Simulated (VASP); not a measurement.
# Ni (Fm-3m) in VASP: notebook

Ni is run at these levels: PBE; tasks: single point.

Everything below comes from runs of VASP 6.6.1. Logs are shortened: lines on timing, memory, paths and dates and some standing lists are left out, and cuts for length are marked.

### Step 1. The cell of the first run

Symmetry: Fm-3m, No. 225, cubic system. The conventional cell has a = 3.519 Å, b = 3.519 Å, c = 3.519 Å, α = 90.00°, β = 90.00°, γ = 90.00°. Ni (site symmetry m-3m) has 12 Ni at 2.49 Å within 3.3 Å.

### Step 2. Single point, PBE

Input file INCAR:

```
SYSTEM = Ni
ALGO = Fast
EDIFF = 1E-6
ENCUT = 520
GGA = PE
ISIF = 2
ISMEAR = 0
LASPH = .TRUE.
LCHARG = .FALSE.
LREAL = .FALSE.
LWAVE = .FALSE.
NBANDS = 11
NELM = 60
PREC = Accurate
SIGMA = 0.05
```

Input file KPOINTS:

```
k-points
0
G
  22 22 22
  0 0 0
```

Input file POSCAR:

```
Ni
1.0
    0.0000000000      1.7593096198      1.7593096198
    1.7593096198      0.0000000000      1.7593096198
    1.7593096198      1.7593096198      0.0000000000
Ni
1
Direct
    0.0000000000      0.0000000000      0.0000000000
```

Potentials or basis: VASP PAW PBE potentials, release 64 (Ni).

The run is started by

```
cat potpaw_PBE.64/Ni/POTCAR > POTCAR
mpirun -np 1 vasp_std > vasp.out
```

OUTCAR:

```text
SYSTEM = Ni
   EDIFF = 1E-6
   ENCUT = 520
   GGA = PE
   ISIF = 2
   ISMEAR = 0
   LASPH = .TRUE.
   LREAL = .FALSE.
   NELM = 60
   PREC = Accurate

 ion  position               nearest neighbor table
   1  0.000  0.000  0.000-

  LATTYP: Found a face centered cubic cell.
 ALAT       =     3.5186192396

  Lattice vectors:

 A1 = (   0.0000000000,   1.7593096198,   1.7593096198)
 A2 = (   1.7593096198,   0.0000000000,   1.7593096198)
 A3 = (   1.7593096198,   1.7593096198,   0.0000000000)

Analysis of symmetry for initial positions (statically):
=====================================================================
 Subroutine PRICEL returns:
 Original cell was already a primitive cell.

 Routine SETGRP: Setting up the symmetry group for a
 face centered cubic supercell.

 Subroutine GETGRP returns: Found 48 space group operations
 (whereof 48 operations were pure point group operations)
 out of a pool of 48 trial point group operations.

The static configuration has the point symmetry O_h .

Analysis of symmetry for dynamics (positions and initial velocities):
=====================================================================
 Subroutine PRICEL returns:
 Original cell was already a primitive cell.

 Routine SETGRP: Setting up the symmetry group for a
 face centered cubic supercell.

 Subroutine GETGRP returns: Found 48 space group operations
 (whereof 48 operations were pure point group operations)
 out of a pool of 48 trial point group operations.

The dynamic configuration has the point symmetry O_h .

 Subroutine INISYM returns: Found 48 space group operations
 (whereof 48 operations are pure point group operations),
 and found     1 'primitive' translations

----------------------------------------------------------------------------------------

                                     Primitive cell

  volume of cell :      10.8907

  direct lattice vectors                    reciprocal lattice vectors
     0.000000000  1.759309620  1.759309620    -0.284202391  0.284202391  0.284202391
     1.759309620  0.000000000  1.759309620     0.284202391 -0.284202391  0.284202391
     1.759309620  1.759309620  0.000000000     0.284202391  0.284202391 -0.284202391

  length of vectors
     2.488039525  2.488039525  2.488039525     0.492252980  0.492252980  0.492252980

  position of ions in fractional coordinates (direct lattice)
     0.000000000  0.000000000  0.000000000

  ion indices of the primitive-cell ions
   primitive index   ion index
                 1           1

----------------------------------------------------------------------------------------

 KPOINTS: k-points

Automatic generation of k-mesh.
 Grid dimensions read from file:
 generate k-points for:   22   22   22

 Generating k-lattice:

  Cartesian coordinates                     Fractional coordinates (reciprocal lattice)
    -0.012918290  0.012918290  0.012918290     0.045454545  0.000000000  0.000000000
     0.012918290 -0.012918290  0.012918290     0.000000000  0.045454545  0.000000000
     0.012918290  0.012918290 -0.012918290     0.000000000  0.000000000  0.045454545

  Length of vectors
     0.022375135  0.022375135  0.022375135

  Shift w.r.t. Gamma in fractional coordinates (k-lattice)
     0.000000000  0.000000000  0.000000000

 Subroutine IBZKPT returns following result:
 ===========================================

 Found    328 irreducible k-points:

 Following reciprocal coordinates:
            Coordinates               Weight
  0.000000  0.000000  0.000000      1.000000
  0.045455  0.000000  0.000000      8.000000
  0.090909  0.000000  0.000000      8.000000
  0.136364  0.000000  0.000000      8.000000
  0.181818  0.000000  0.000000      8.000000
  0.227273  0.000000  0.000000      8.000000
[... 16 lines left out ...]
  0.500000  0.045455  0.000000     24.000000
 -0.454545  0.045455  0.000000     24.000000
 [... further k-points ...]
   k-points           NKPTS =    328   k-points in BZ     NKDIM =    328   number of bands    NBANDS=     11
   number of dos      NEDOS =    301   number of ions     NIONS =      1
   total plane-waves  NPLWV =   8000
   dimension x,y,z NGX =    20 NGY =   20 NGZ =   20
   dimension x,y,z NGXF=    40 NGYF=   40 NGZF=   40
   ions per type =               1
   NGX,Y,Z   is equivalent  to a cutoff of  13.36, 13.36, 13.36 a.u.
   NGXF,Y,Z  is equivalent  to a cutoff of  26.73, 26.73, 26.73 a.u.
 SYSTEM =  Ni
   PREC   = accura    normal or accurate (medium, high low for compatibility)
   ISTART =      0    job   : 0-new  1-cont  2-samecut
   ICHARG =      2    charge: 1-file 2-atom 10-const
   ISPIN  =      1    spin polarized calculation?
   LNONCOLLINEAR =      F non collinear calculations
   LSORBIT =      F    spin-orbit coupling
   LASPH  =      T    aspherical Exc in radial PAW
   ENCUT  =  520.0 eV  38.22 Ry    6.18 a.u.   4.63  4.63  4.63*2*pi/ulx,y,z
   NELM   =     60;   NELMIN=  2; NELMDL= -5     # of ELM steps
   EDIFF  = 0.1E-05   stopping-criterion for ELM
   LREAL  =      F    real-space projection
   EDIFFG = 0.1E-04   stopping-criterion for IOM
   NSW    =      0    number of steps for IOM
   IBRION =     -1    ionic relax: 0-MD 1-quasi-New 2-CG
   NFREE  =      0    steps in history (QN), initial steepest desc. (CG)
   ISIF   =      2    stress and relaxation
   ISYM   =      2    0-nonsym 1-usesym 2-fastsym
   POTIM  = 0.5000    time-step for ionic-motion
   TEBEG  =    0.0;   TEEND  =   0.0 temperature during run
   PSTRESS=    0.0 pullay stress
   NELECT =      10.0000    total number of electrons
   NUPDOWN=      -1.0000    fix difference up-down
   EMIN   =  10.00;   EMAX   =-10.00  energy-range for DOS
   EFERMI =   0.00;   METHOD = LEGACY
   ISMEAR =     0;   SIGMA  =   0.05  broadening in eV -4-tet -1-fermi 0-gaus
   EFERMI_NEDOS =   21; number of points for ismear=-14 and -15
   IALGO  =     68    algorithm
   IMIX   =      4    mixing-type and parameters
     AMIX     =   0.40;   BMIX     =  1.00
     AMIX_MAG =   1.60;   BMIX_MAG =  1.00
  volume/ion in A,a.u.               =      10.89        73.49
  Fermi-wavevector in a.u.,A,eV,Ry     =   1.591192  3.006917 34.448477  2.531892
  Thomas-Fermi vector in A             =   2.689770
   LORBIT       =      0    0 simple, 1 ext, 2 COOP (PROOUT), +10 PAW based schemes
   GGA     = PE    functional components
   LHFCALC =     F    Hartree Fock is set to
   AEXX    =    0.0000 exact exchange contribution
   IVDW    =     0    specifies the selected vdW correction
   LEPSILON=     F    determine dielectric tensor
   LRPA    =     F    only Hartree local field effects (RPA)
 non-spin polarized calculation
 RMM-DIIS sequential band-by-band and
 Gauss-broadening in eV      SIGMA  =   0.05
  energy-cutoff  :      520.00
  volume of cell :       10.89
 maximum number of plane-waves:       306
   NGX =  9   NGY =  9   NGZ =  9

 number of electron      10.0000009 magnetization

 Free energy of the ion-electron system (eV)
  ---------------------------------------------------
  ext. energy  EPLUGINS =         0.00000000
  ---------------------------------------------------
  free energy    TOTEN  =        -5.41349517 eV

  energy without entropy =       -5.40741492  energy(sigma->0) =       -5.41045505

 E-fermi :   9.1511     XC(G=0): -13.2485

 val. band max:        9.1478605898   @ k =   0.4545   0.0909   0.0000
 cond. band min:       9.1516783503   @ k =   0.3636   0.2727   0.0909
 fundamental gap:      0.0038177605
 Fermi energy:         9.1511082725

 k-point     1 :       0.0000    0.0000    0.0000
  band No.  band energies     occupation
      1       0.3411      2.00000
      2       7.3218      2.00000
      3       7.3218      2.00000
      4       7.3218      2.00000
      5       8.4174      2.00000
      6       8.4174      2.00000
      7      32.9946      0.00000
      8      36.9216      0.00000
      9      36.9216      0.00000
     10      36.9216      0.00000
     11      39.9189      0.00000

 k-point     2 :       0.0455    0.0000    0.0000
  band No.  band energies     occupation
      1       0.4221      2.00000
      2       7.2993      2.00000
      3       7.3405      2.00000
      4       7.3405      2.00000
      5       8.4092      2.00000
      6       8.4092      2.00000
      7      32.7736      0.00000
      8      35.7271      0.00000
      9      36.7223      0.00000
     10      36.7223      0.00000
     11      40.2111      0.00000

 k-point     3 :       0.0909    0.0000    0.0000
  band No.  band energies     occupation
      1       0.6629      2.00000
      2       7.2361      2.00000
      3       7.3917      2.00000
      4       7.3917      2.00000
      5       8.3893      2.00000
      6       8.3893      2.00000
      7      31.6738      0.00000
      8      34.4403      0.00000
      9      36.2839      0.00000
     10      36.2839      0.00000
     11      41.0344      0.00000

 k-point     4 :       0.1364    0.0000    0.0000
  band No.  band energies     occupation
      1       1.0565      2.00000
      2       7.1442      2.00000
      3       7.4596      2.00000
      4       7.4596      2.00000
      5       8.3730      2.00000
      6       8.3730      2.00000
      7      29.6095      0.00000
      8      33.9606      0.00000
      9      35.8014      0.00000
     10      35.8014      0.00000
     11      40.9963      0.00000
[... 239 lines left out ...]
 k-point    22 :       0.4545    0.0455    0.0000
  band No.  band energies     occupation
      1       4.7275      2.00000
      2       7.2575      2.00000
      3       7.3338      2.00000
      4       8.2092      2.00000
      5       9.1333      1.38620
      6       9.4392      0.00000
      7      16.1147      0.00000
      8      31.2677      0.00000
      9      33.0306      0.00000
     10      33.8352      0.00000
     11      37.6410      0.00000

 k-point    23 :       0.5000    0.0455    0.0000
  band No.  band energies     occupation
      1       4.8040      2.00000
      2       7.2384      2.00000
      3       7.3091      2.00000
      4       8.4901      2.00000
      5       9.1542      0.93002
      6       9.7275      0.00000
      7      15.3043      0.00000
      8      31.1178      0.00000
      9      33.3404      0.00000
     10      33.4113      0.00000
     11      37.7846      0.00000

 k-point    24 :      -0.4545    0.0455    0.0000
  band No.  band energies     occupation
      1       4.7899      2.00000
      2       7.2471      2.00000
      3       7.3097      2.00000
      4       8.4480      2.00000
      5       9.1134      1.71444
      6       9.6781      0.00000
      7      15.4789      0.00000
      8      31.0538      0.00000
      9      33.1830      0.00000
     10      33.8069      0.00000
     11      37.3649      0.00000

 [... further k-points ...]
[... 5 lines left out ...]
  --------------------------------------------------------------------------------------
  -------------------------------------------------------------------------------------
  Total       -0.0728775     -0.0728775     -0.0728775      0.0000000      0.0000000      0.0000000
  in kB      -10.7212924    -10.7212924    -10.7212924      0.0000000      0.0000000      0.0000000
  external PRESSURE =     -10.7212924 kB  Pullay stress =       0.0000000 kB

 VOLUME and BASIS-vectors are now :
 -----------------------------------------------------------------------------
  energy-cutoff  :      520.00
  volume of cell :       10.89
      direct lattice vectors                 reciprocal lattice vectors
     0.000000000  1.759309620  1.759309620    -0.284202391  0.284202391  0.284202391
     1.759309620  0.000000000  1.759309620     0.284202391 -0.284202391  0.284202391
     1.759309620  1.759309620  0.000000000     0.284202391  0.284202391 -0.284202391

 POSITION                                       TOTAL-FORCE (eV/Angst)
 -----------------------------------------------------------------------------------
      0.00000      0.00000      0.00000        -0.000000     -0.000000     -0.000000
 -----------------------------------------------------------------------------------
    total drift:                                0.000000      0.000000      0.000000

  FREE ENERGIE OF THE ION-ELECTRON SYSTEM (eV)
  ---------------------------------------------------
  free  energy   TOTEN  =        -5.4134951709 eV

  energy  without entropy=       -5.4074149192  energy(sigma->0) =       -5.41045505
```

Wall time 46 s (1 thread of Intel Xeon 8259CL, shared host); peak memory 0.16 GiB.

What came out:

```yaml
Free_energy: -5.4135 eV
Pressure: -1.1 GPa
Band_gap_on_the_k_mesh: zero (bands 5 and 6 overlap by 0.96 eV)
```

Caveat: the run has no spin polarisation.

### Step 3. Single point, PBE, collinear spin, ferromagnetic start (10.46 Å³/atom)

This run uses another cell than the first one, of 10.46 Å³/atom.

Input file INCAR:

```
SYSTEM = Ni
  ALGO = Fast
  EDIFF = 1E-7
  ENCUT = 520
  GGA = PE
  ISIF = 2
  ISMEAR = 0
  ISPIN = 2
  LASPH = .TRUE.
  LCHARG = .TRUE.
  LELF = .TRUE.
  LMAXMIX = 4
  LORBIT = 11
  LREAL = .FALSE.
  LVHAR = .TRUE.
  LWAVE = .FALSE.
  MAGMOM = 0.76
  NBANDS = 15
  NELM = 150
  PREC = Accurate
  SIGMA = 0.05
```

KPOINTS is that of step 2.

Input file POSCAR:

```
Ni
1.0
    0.0000000000      1.7355322507      1.7355322507
    1.7355322507      0.0000000000      1.7355322507
    1.7355322507      1.7355322507      0.0000000000
Ni
1
Direct
    0.0000000000      0.0000000000      0.0000000000
```

Potentials or basis: VASP PAW PBE potentials, release 64 (Ni).

The run is started by

```
cat potpaw_PBE.64/Ni/POTCAR > POTCAR
mpirun -np 1 vasp_std > vasp.out
```

Wall time 2.1 min (1 thread of Intel Xeon 8259CL, shared host); peak memory 0.19 GiB.

The run converged. Its results:

```
Free energy                                           : -5.4603 eV
Pressure                                              : 8.9 GPa
Net moment                                            : 0.64 μB per cell
Site moments                                          : Ni +0.65 μB
Valence electrons inside the program's atomic spheres : Ni 9.38
```

Levels at points of the mesh, in eV from the Fermi level:
Spin up:
```
           k point  band 2  band 3  band 4  band 5  band 6  band 7  band 8  band 9
(0.00, 0.00, 0.00)   -2.56   -2.56   -2.56   -1.32   -1.32   24.05   28.22   28.22
(0.50, 0.00, 0.00)   -2.55   -2.55   -0.62   -0.62   -0.38    5.93   22.52   25.36
(0.50, 0.50, 0.00)   -4.43   -0.56   -0.48   -0.48    2.46    9.56   15.19   15.19
```
Spin down:
```tsv
k point	band 3	band 4	band 5	band 6	band 7	band 8
(0.00, 0.00, 0.00)	-1.79	-1.79	-0.72	-0.72	23.90	28.21
(0.50, 0.00, 0.00)	-1.92	-0.43	0.16	0.16	6.37	22.38
(0.50, 0.50, 0.00)	0.06	0.40	0.40	2.43	9.82	15.20
```

Caveat: the cell stands under pressure.
